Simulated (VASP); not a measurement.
# Mg4H in VASP: a series of runs

Mg4H is run at these levels: PBEsol; tasks: single point, relaxation of the atoms.

Everything below comes from runs of VASP 6.6.1. Logs are shortened: lines on timing, memory, paths and dates and some standing lists are left out, and cuts for length are marked.

### 1 The cell of the first run

The cell holds a slab with vacuum, 5 atoms: a = 3.188 Å, b = 5.108 Å, c = 19.136 Å, α = 90.00°, β = 90.00°, γ = 90.00°.

### 2 Single point, PBEsol

Contents of INCAR:

```
PREC = Accurate
ENCUT = 520
EDIFF = 1E-6
ISMEAR = 0
SIGMA = 0.1
LREAL = False
LASPH = True
NELM = 80
ALGO = Normal
ISIF = 2
LWAVE = False
LCHARG = False
LDIPOL = True
IDIPOL = 3
DIPOL = 0.5 0.5 0.341
GGA = PS
NBANDS = 12
```

Contents of KPOINTS:

```
regular mesh
0
Gamma
  8 5 1
```

Contents of POSCAR:

```
Mg4H
1.0
    3.1881999939      0.0000000000      0.0000000000
    0.0000000000      5.1084658709      0.0000000000
    0.0000000000      0.0000000000     19.1358427726
Mg H
4 1
Direct
    0.0000000000      0.7500000000      0.2090318178
    0.5000000000      0.2500000000      0.2571276385
    0.5000000000      0.7500000000      0.3576109084
    0.0000000000      0.2500000000      0.3990335238
    0.1250000000      0.3750000000      0.4803798732
```

Potentials or basis: VASP PAW PBE potentials, release 64 (Mg, H).

Command:

```
cat potpaw_PBE.64/Mg/POTCAR potpaw_PBE.64/H/POTCAR > POTCAR
mpirun -np 1 vasp_std > vasp.out
```

OUTCAR:

```text
PREC = Accurate
   ENCUT = 520
   EDIFF = 1E-6
   ISMEAR = 0
   LREAL = False
   LASPH = True
   NELM = 80
   ISIF = 2
   GGA = PS

 ion  position               nearest neighbor table
   1  0.000  0.750  0.209-   2 3.15   2 3.15   2 3.15   2 3.15   3 3.26   3 3.26
   2  0.500  0.250  0.257-   1 3.15   1 3.15   1 3.15   1 3.15   4 3.15   4 3.15   3 3.20   3 3.20

   3  0.500  0.750  0.358-   4 3.11   4 3.11   4 3.11   4 3.11   2 3.20   2 3.20   1 3.26   1 3.26

   4  0.000  0.250  0.399-   5 1.73   3 3.11   3 3.11   3 3.11   3 3.11   2 3.15   2 3.15
   5  0.125  0.375  0.480-   4 1.73

  LATTYP: Found a simple orthorhombic cell.
 ALAT       =     3.1881999939
 B/A-ratio  =     1.6023040840
 C/A-ratio  =     6.0020835610

  Lattice vectors:

 A1 = (   3.1881999939,   0.0000000000,   0.0000000000)
 A2 = (   0.0000000000,   5.1084658709,   0.0000000000)
 A3 = (   0.0000000000,   0.0000000000,  19.1358427726)

Analysis of symmetry for initial positions (statically):
=====================================================================
 Subroutine PRICEL returns:
 Original cell was already a primitive cell.

 Routine SETGRP: Setting up the symmetry group for a
 simple orthorhombic supercell.

 Subroutine GETGRP returns: Found  1 space group operations
 (whereof  1 operations were pure point group operations)
 out of a pool of  8 trial point group operations.

The static configuration has the point symmetry C_1 .

Analysis of symmetry for dynamics (positions and initial velocities):
=====================================================================
 Subroutine PRICEL returns:
 Original cell was already a primitive cell.

 Routine SETGRP: Setting up the symmetry group for a
 simple orthorhombic supercell.

 Subroutine GETGRP returns: Found  1 space group operations
 (whereof  1 operations were pure point group operations)
 out of a pool of  8 trial point group operations.

The dynamic configuration has the point symmetry C_1 .

 Subroutine INISYM returns: Found  1 space group operations
 (whereof  1 operations are pure point group operations),
 and found     1 'primitive' translations

----------------------------------------------------------------------------------------

                                     Primitive cell

  volume of cell :     311.6619

  direct lattice vectors                    reciprocal lattice vectors
     3.188199994  0.000000000  0.000000000     0.313656609  0.000000000  0.000000000
     0.000000000  5.108465871  0.000000000     0.000000000  0.195753486  0.000000000
     0.000000000  0.000000000 19.135842773     0.000000000  0.000000000  0.052257954

  length of vectors
     3.188199994  5.108465871 19.135842773     0.313656609  0.195753486  0.052257954

  position of ions in fractional coordinates (direct lattice)
     0.000000000  0.750000000  0.209031818
     0.500000000  0.250000000  0.257127639
     0.500000000  0.750000000  0.357610908
     0.000000000  0.250000000  0.399033524
     0.125000000  0.375000000  0.480379873

  ion indices of the primitive-cell ions
   primitive index   ion index
                 1           1
                 2           2
                 3           3
                 4           4
                 5           5

----------------------------------------------------------------------------------------

 KPOINTS: regular mesh

Automatic generation of k-mesh.
 Grid dimensions read from file:
 generate k-points for:    8    5    1

 Generating k-lattice:

  Cartesian coordinates                     Fractional coordinates (reciprocal lattice)
     0.039207076  0.000000000  0.000000000     0.125000000  0.000000000  0.000000000
     0.000000000  0.039150697  0.000000000     0.000000000  0.200000000  0.000000000
     0.000000000  0.000000000  0.052257954     0.000000000  0.000000000  1.000000000

  Length of vectors
     0.039207076  0.039150697  0.052257954

  Shift w.r.t. Gamma in fractional coordinates (k-lattice)
     0.000000000  0.000000000  0.000000000

 Subroutine IBZKPT returns following result:
 ===========================================

 Found     21 irreducible k-points:

 Following reciprocal coordinates:
            Coordinates               Weight
  0.000000  0.000000  0.000000      1.000000
  0.125000  0.000000  0.000000      2.000000
  0.250000  0.000000  0.000000      2.000000
  0.375000  0.000000  0.000000      2.000000
  0.500000  0.000000  0.000000      1.000000
  0.000000  0.200000  0.000000      2.000000
[... 13 lines left out ...]
  0.375000 -0.400000  0.000000      2.000000
  0.500000  0.400000  0.000000      2.000000
   k-points           NKPTS =     21   k-points in BZ     NKDIM =     21   number of bands    NBANDS=     12
   number of dos      NEDOS =    301   number of ions     NIONS =      5
   total plane-waves  NPLWV = 138240
   dimension x,y,z NGX =    24 NGY =   40 NGZ =  144
   dimension x,y,z NGXF=    48 NGYF=   80 NGZF=  288
   ions per type =               4   1
[... 32 lines left out ...]
     AMIX_MAG =   1.60;   BMIX_MAG =  1.00
  volume/ion in A,a.u.               =      62.33       420.64
  Fermi-wavevector in a.u.,A,eV,Ry     =   0.502259  0.949132  3.432262  0.252264
  Thomas-Fermi vector in A             =   1.511186
   LORBIT       =      0    0 simple, 1 ext, 2 COOP (PROOUT), +10 PAW based schemes
   GGA     = PS    functional components
   LHFCALC =     F    Hartree Fock is set to
   AEXX    =    0.0000 exact exchange contribution
   IVDW    =     0    specifies the selected vdW correction
   LEPSILON=     F    determine dielectric tensor
   LRPA    =     F    only Hartree local field effects (RPA)
 non-spin polarized calculation
 Gauss-broadening in eV      SIGMA  =   0.10
  energy-cutoff  :      520.00
  volume of cell :      311.66
 maximum number of plane-waves:      8432
 NGX is ok and might be reduce to    24

 number of electron       9.0000000 magnetization

 dipolmoment           0.000000      0.000000      0.204928 electrons x Angstroem

 Free energy of the ion-electron system (eV)
  ---------------------------------------------------
  ext. energy  EPLUGINS =         0.00000000
  ---------------------------------------------------
  free energy    TOTEN  =        -8.08182481 eV

  energy without entropy =       -8.07124947  energy(sigma->0) =       -8.07653714

 E-fermi :  -2.4168     XC(G=0):  -3.4885

 val. band max:       -2.4278075905   @ k =   0.1250   0.2000   0.0000
 cond. band min:      -2.3488351192   @ k =   0.2500   0.0000   0.0000
 fundamental gap:      0.0789724713
 Fermi energy:        -2.4167646828

 k-point     1 :       0.0000    0.0000    0.0000
  band No.  band energies     occupation
      1      -8.5255      2.00000
      2      -6.5769      2.00000
      3      -4.5447      2.00000
      4      -3.1947      2.00000
      5      -2.5269      1.88074
      6      -2.0932      0.00000
      7      -1.0749      0.00000
      8      -0.2937      0.00000
      9       0.6955      0.00000
     10       1.7160      0.00000
     11       2.2731      0.00000
     12       2.5359      0.00000

 k-point     2 :       0.1250    0.0000    0.0000
  band No.  band energies     occupation
      1      -8.2959      2.00000
      2      -6.3598      2.00000
      3      -4.3640      2.00000
      4      -2.9833      2.00000
      5      -2.3085      0.12591
      6      -1.9055      0.00000
      7      -0.8658      0.00000
      8      -0.1218      0.00000
      9       0.8365      0.00000
     10       1.8354      0.00000
     11       2.3577      0.00000
     12       2.6938      0.00000
[... 256 lines left out ...]
 k-point    20 :       0.3750   -0.4000    0.0000
  band No.  band energies     occupation
      1      -5.6228      2.00000
      2      -4.6765      2.00000
      3      -3.9541      2.00000
      4      -2.9818      2.00000
      5      -2.2361      0.01061
      6      -1.4998      0.00000
      7      -0.8239      0.00000
      8      -0.1242      0.00000
      9       0.2994      0.00000
     10       1.1361      0.00000
     11       1.8368      0.00000
     12       2.6991      0.00000

 k-point    21 :       0.5000    0.4000    0.0000
  band No.  band energies     occupation
      1      -4.3597      2.00000
      2      -4.0256      2.00000
      3      -3.5615      2.00000
      4      -3.0484      2.00000
      5      -2.7553      2.00000
      6      -1.5754      0.00000
      7      -1.2719      0.00000
      8      -0.6373      0.00000
      9      -0.0868      0.00000
     10       1.0728      0.00000
     11       1.4004      0.00000
     12       2.0796      0.00000

------------------------ aborting loop because EDIFF is reached ----------------------------------------

 vacuum level on the upper side and lower side of the slab       (xc-potential included)         1.045        -1.198

  FORCE on cell =-STRESS in cart. coord.  units (eV):
  Direction    XX          YY          ZZ          XY          YZ          ZX
  --------------------------------------------------------------------------------------
  -------------------------------------------------------------------------------------
  Total        0.2155779     -0.5827105     -0.7101437     -0.0059103      0.5072409      0.2926215
  in kB        1.1082330     -2.9955720     -3.6506752     -0.0303834      2.6076013      1.5042957
  external PRESSURE =      -1.8460048 kB  Pullay stress =       0.0000000 kB

 VOLUME and BASIS-vectors are now :
 -----------------------------------------------------------------------------
  energy-cutoff  :      520.00
  volume of cell :      311.66
      direct lattice vectors                 reciprocal lattice vectors
     3.188199994  0.000000000  0.000000000     0.313656609  0.000000000  0.000000000
     0.000000000  5.108465871  0.000000000     0.000000000  0.195753486  0.000000000
     0.000000000  0.000000000 19.135842773     0.000000000  0.000000000  0.052257954

 POSITION                                       TOTAL-FORCE (eV/Angst)
 -----------------------------------------------------------------------------------
      0.00000      3.83135      4.00000         0.013150     -0.061207      0.255060
      1.59410      1.27712      4.92035         0.032047      0.076441     -0.052864
      1.59410      3.83135      6.84319        -0.044698     -0.078520     -0.079293
      0.00000      1.27712      7.63584        -0.252406     -0.213125     -0.129811
      0.39852      1.91567      9.19247         0.251907      0.276411      0.006908
 -----------------------------------------------------------------------------------
    total drift:                                0.000075     -0.000002      0.000004

  FREE ENERGIE OF THE ION-ELECTRON SYSTEM (eV)
  ---------------------------------------------------
  free  energy   TOTEN  =        -8.0818248085 eV

  energy  without entropy=       -8.0712494678  energy(sigma->0) =       -8.07653714

 vacuum level on the upper side and lower side of the slab         3.175         0.865
```

It took 57 s on 1 thread of Intel Xeon 8481C, shared host; peak memory 0.38 GiB.

What came out:

| Property | Result |
| --- | --- |
| Free energy | -8.0818 eV |
| Largest force | 0.374 eV/Å |
| Band gap on the k mesh | zero (an odd number of electrons rules out a gap without spin polarisation) |

Forces in eV/Å, atoms in the order of the input:
```
Mg   0.013 -0.061  0.255
Mg   0.032  0.076 -0.053
Mg  -0.045 -0.079 -0.079
Mg  -0.252 -0.213 -0.130
H    0.252  0.276  0.007
```

Levels at points of the mesh, in eV from the Fermi level:
```tsv
k point	band 2	band 3	band 4	band 5	band 6	band 7	band 8	band 9
(0.00, 0.00, 0.00)	-4.16	-2.13	-0.78	-0.11	0.32	1.34	2.12	3.11
(0.50, 0.00, 0.00)	-2.46	-1.42	-0.39	0.57	2.47	2.62	2.76	3.02
```

Caveat: the PAW data sets were made with another functional, which shifts forces and pressure a little.

### 3 Relaxation of the atoms, PBEsol

Contents of INCAR:

```
SYSTEM = Mg4H
PREC = Accurate
ENCUT = 520
EDIFF = 1E-6
ISMEAR = 0
SIGMA = 0.1
LREAL = .False.
LASPH = .True.
NELM = 100
ALGO = Normal
ISIF = 2
LWAVE = .False.
LCHARG = .False.
LDIPOL = .True.
IDIPOL = 3
DIPOL = 0.5 0.5 0.334
GGA = PS
IBRION = 2
NSW = 36
EDIFFG = -0.025
```

Contents of KPOINTS:

```
regular mesh
0
Gamma
  8 5 1
  0 0 0
```

Contents of POSCAR:

```
Mg4H
1.0
    3.1881999939      0.0000000000      0.0000000000
    0.0000000000      5.1084658709      0.0000000000
    0.0000000000      0.0000000000     19.1358427726
Mg H
4 1
Selective dynamics
Direct
    0.0000000000      0.7500000000      0.2090318178  F F F
    0.5000000000      0.2500000000      0.2571276385  F F F
    0.5000000000      0.7500000000      0.3576109084  F F F
    0.0000000000      0.2500000000      0.3990335238  F F F
    0.3750000000      0.6250000000      0.4456091536  F F T
```

Potentials or basis: VASP PAW PBE potentials, release 64 (Mg, H).

Command:

```
cat potpaw_PBE.64/Mg/POTCAR potpaw_PBE.64/H/POTCAR > POTCAR
mpirun -np 1 vasp_std > vasp.out
```

It took 1.7 min on 1 thread of Intel Xeon 8481C, shared host; peak memory 0.41 GiB.

The run converged. Its results:

```yaml
Free_energy: -8.3961 eV
Energy_gained_by_relaxing: 0.3 meV/atom
Ionic_steps: 3
Band_gap_on_the_k_mesh: zero (an odd number of electrons rules out a gap without spin polarisation)
```

Step by step:
```tsv
step	energy change (eV)	largest force on free atoms (eV/Å)	pressure (GPa)
1	0.0000	0.1209	-0.57
2	-0.0006	0.0945	-0.56
3	-0.0016	0.0119	-0.53
```

Final structure:
```
Mg H
1.0
     3.18820    0.00000    0.00000
     0.00000    5.10847    0.00000
     0.00000    0.00000   19.13584
Mg H
4 1
Direct
  0.00000 0.75000 0.20903
  0.50000 0.25000 0.25713
  0.50000 0.75000 0.35761
  0.00000 0.25000 0.39903
  0.37500 0.62500 0.44439
```

Levels at points of the mesh, in eV from the Fermi level:
| k point | band 2 | band 3 | band 4 | band 5 | band 6 | band 7 | band 8 |
| --- | --- | --- | --- | --- | --- | --- | --- |
| (0.00, 0.00, 0.00) | -4.64 | -2.17 | -0.83 | -0.25 | 0.60 | 1.41 | 1.80 |
| (0.50, 0.00, 0.00) | -2.43 | -1.75 | -0.27 | 0.67 | 2.45 | 2.47 | 2.72 |

Caveat: the PAW data sets were made with another functional, which shifts forces and pressure a little.

### 4 Single point, PBEsol

Contents of INCAR:

```
ALGO = Normal ; DIPOL = 0.5 0.5 0.334
EDIFF = 1E-6 ; ENCUT = 520
GGA = PS ; IDIPOL = 3
ISIF = 2 ; ISMEAR = 0
LASPH = T ; LCHARG = T
LDIPOL = T ; LELF = T
LREAL = F ; LVACPOTAV = T
LVHAR = T ; LWAVE = F
NBANDS = 12 ; NELM = 100
PREC = Accurate ; SIGMA = 0.1
```

Contents of KPOINTS:

```
k-points
0
Gamma
  8 5 1
```

Contents of POSCAR:

```
Mg4H
1.0
    3.1881999939      0.0000000000      0.0000000000
    0.0000000000      5.1084658709      0.0000000000
    0.0000000000      0.0000000000     19.1358427726
Mg H
4 1
Direct
    0.0000000000      0.7500000000      0.2090318178
    0.5000000000      0.2500000000      0.2571276385
    0.5000000000      0.7500000000      0.3576109084
    0.0000000000      0.2500000000      0.3990335238
    0.2500000000      0.5000000000      0.4448512197
```

Command:

```
cat potpaw_PBE.64/Mg/POTCAR potpaw_PBE.64/H/POTCAR > POTCAR
mpirun -np 1 vasp_std > vasp.out
```

Wall time 52 s (1 thread of Intel Xeon 8481C, shared host); peak memory 0.37 GiB.

Results (log left out):

| Item | Value |
| --- | --- |
| Free energy | -8.5525 eV |
| Largest force | 0.824 eV/Å |
| Band gap on the k mesh | zero (an odd number of electrons rules out a gap without spin polarisation) |

Forces in eV/Å, atoms in the order of the input:
```
Mg   0.011 -0.123  0.183
Mg   0.070  0.112 -0.136
Mg  -0.200 -0.196  0.253
Mg  -0.382 -0.448 -0.301
H    0.501  0.655  0.001
```

Levels at points of the mesh, in eV from the Fermi level:
| k point | band 3 | band 4 | band 5 | band 6 | band 7 | band 8 |
| --- | --- | --- | --- | --- | --- | --- |
| (0.00, 0.00, 0.00) | -2.29 | -0.85 | -0.11 | 0.42 | 1.45 | 2.12 |
| (0.50, 0.00, 0.00) | -1.81 | -0.40 | 0.79 | 2.43 | 2.46 | 2.70 |

Caveat: the PAW data sets were made with another functional, which shifts forces and pressure a little.

### 5 Single point, PBEsol

Contents of INCAR:

```
SYSTEM = Mg4H
PREC = Accurate
ENCUT = 520
EDIFF = 1E-6
ISMEAR = 0
SIGMA = 0.1
LREAL = .False.
LASPH = .True.
NELM = 80
ALGO = Normal
ISIF = 2
LWAVE = .False.
LCHARG = .True.
LDIPOL = .True.
IDIPOL = 3
DIPOL = 0.5 0.5 0.330
GGA = PS
LELF = .True.
LVHAR = .True.
LVACPOTAV = .True.
NBANDS = 12
```

Contents of KPOINTS:

```
Automatic mesh
0
Gamma
  8 5 1
  0 0 0
```

POSCAR, as its differences from that of step 4:

```diff
@@ -12,2 +12,2 @@
     0.0000000000      0.2500000000      0.3990335238
-    0.2500000000      0.5000000000      0.4448512197
+    0.1250000000      0.6250000000      0.4251456506
```

Command:

```
cat potpaw_PBE.64/Mg/POTCAR potpaw_PBE.64/H/POTCAR > POTCAR
mpirun -np 1 vasp_std > vasp.out
```

Run time: 97 s. Hardware: 1 thread of Intel Xeon 8481C, shared host; peak memory 0.37 GiB.

Results (log left out):

| Item | Value |
| --- | --- |
| Free energy | -8.7337 eV |
| Largest force | 0.479 eV/Å |
| Band gap on the k mesh | zero (an odd number of electrons rules out a gap without spin polarisation) |

Forces in eV/Å, atoms in the order of the input:
```
Mg  -0.002 -0.082  0.197
Mg   0.049  0.015 -0.066
Mg   0.260  0.061 -0.089
Mg   0.141  0.178 -0.032
H   -0.447 -0.172 -0.009
```

Levels at points of the mesh, in eV from the Fermi level:
```
           k point  band 2  band 3  band 4  band 5  band 6  band 7
(0.00, 0.00, 0.00)   -4.90   -2.21   -0.98   -0.46    0.55    1.40
(0.50, 0.00, 0.00)   -2.60   -1.72   -0.62    1.15    2.31    2.38
```

Caveat: the PAW data sets were made with another functional, which shifts forces and pressure a little.

### 6 Single point, PBEsol

Contents of INCAR:

```
SYSTEM = Mg4H
PREC     = Accurate       ! precision mode
ENCUT    = 520            ! plane-wave cutoff, eV
EDIFF    = 1E-7           ! SCF threshold, eV
ISMEAR   = 0              ! smearing method
SIGMA    = 0.1            ! smearing width, eV
LREAL    = .False.        ! projectors in reciprocal space
LASPH    = .True.         ! aspherical terms in the spheres
NELM     = 80             ! most SCF steps
ALGO     = Normal         ! electronic algorithm
ISIF     = 2              ! what is computed and relaxed
LWAVE    = .False.        ! write WAVECAR
LCHARG   = .False.        ! write CHGCAR
LDIPOL   = .True.       
IDIPOL   = 3            
DIPOL    = 0.5 0.5 0.336
GGA      = PS             ! functional
NBANDS   = 12             ! bands
```

KPOINTS is that of step 5.

POSCAR, as its differences from that of step 5:

```diff
@@ -12,2 +12,2 @@
     0.0000000000      0.2500000000      0.3990335238
-    0.1250000000      0.6250000000      0.4251456506
+    0.1250000000      0.5000000000      0.4558594431
```

Potentials or basis: VASP PAW PBE potentials, release 64 (Mg, H).

Command:

```
cat potpaw_PBE.64/Mg/POTCAR potpaw_PBE.64/H/POTCAR > POTCAR
mpirun -np 1 vasp_std > vasp.out
```

Run time: 91 s. Hardware: 1 thread of Intel Xeon 8481C, shared host; peak memory 0.37 GiB.

Results (log left out):

| Item | Value |
| --- | --- |
| Free energy | -8.3852 eV |
| Largest force | 0.784 eV/Å |
| Band gap on the k mesh | zero (an odd number of electrons rules out a gap without spin polarisation) |

Forces on the atoms (eV/Å):
```
Mg   0.006 -0.118  0.181
Mg   0.036  0.122 -0.100
Mg  -0.139 -0.187  0.269
Mg  -0.199 -0.544 -0.346
H    0.296  0.726 -0.004
```

Levels at points of the mesh, in eV from the Fermi level:
```tsv
k point	band 3	band 4	band 5	band 6	band 7	band 8
(0.00, 0.00, 0.00)	-2.24	-0.80	-0.07	0.42	1.48	2.21
(0.50, 0.00, 0.00)	-1.71	-0.44	0.81	2.47	2.53	2.74
```

Caveat: the PAW data sets were made with another functional, which shifts forces and pressure a little.

### 7 The runs side by side

```tsv
task	cell	atoms held fixed (from 0)	atoms held along some axes (from 0)	gap on the mesh (eV)	largest force (eV/Å)
single point	as given, atomic positions A	-	-	none	0.37
relaxation of the atoms	atoms relaxed, atomic positions B	[0, 1, 2, 3]	atom 4 along a and b	none	-
single point	as given, atomic positions C	-	-	none	0.82
single point	as given, atomic positions D	-	-	none	0.48
single point	as given, atomic positions E	-	-	none	0.78
```

Alike in all rows: level PBEsol; potentials or basis VASP PAW PBE potentials, release 64 (Mg, H); no spin polarisation; k mesh 8 × 5 × 1; cutoff (eV) 520; smearing gaussian 0.1 eV.

Caveats: the PAW data sets were made with another functional, which shifts forces and pressure a little.

Total energies depend on the potentials used, so only differences within one code and one set of settings carry meaning.

The gap in the log of VASP goes by the Fermi energy; the results here count the filled bands.